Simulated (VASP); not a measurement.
I: single point with RPBE+D4

Crystal: I.

```
I
1.0
     0.00000    2.25486    3.46367
     2.25282    0.00000    3.46367
     2.25282    2.25486    0.00000
I
1
Direct
  0.00000 0.00000 0.00000
```

```json
{
  "Program": "VASP 6.6.1",
  "Task": "single point",
  "Functional": "RPBE",
  "Dispersion": "D4",
  "Potentials or basis": "VASP PAW PBE potentials, release 64 (I)",
  "Cutoff": "520 eV",
  "k mesh": "9 × 9 × 9",
  "Occupations": "fermi-dirac, width 0.05 eV",
  "Spin": "no spin polarisation"
}
```

```json
{"Pressure": "0.0 GPa", "Band gap on the k mesh": "zero (an odd number of electrons rules out a gap without spin polarisation)", "Dispersion energy per atom": "-0.770 eV"}
```

Levels at points of the mesh, in eV from the Fermi level:
```
           k point  band 1  band 2  band 3  band 4  band 5  band 6  band 7  band 8
(0.00, 0.00, 0.00)  -14.27   -1.30    1.06    1.06    5.46    7.55    8.72   11.81
```

Run time: 54 s on 1 thread of Oxide Virtual Turin-like Processor, with other jobs on the host, peak memory 0.14 GiB.

Caveat: the PAW data sets were made with another functional, which shifts forces and pressure a little; spin-orbit coupling is left out, which moves the levels of the heavy elements; an odd number of electrons without spin polarisation forces a metal; a magnetic or distorted state may lie lower.
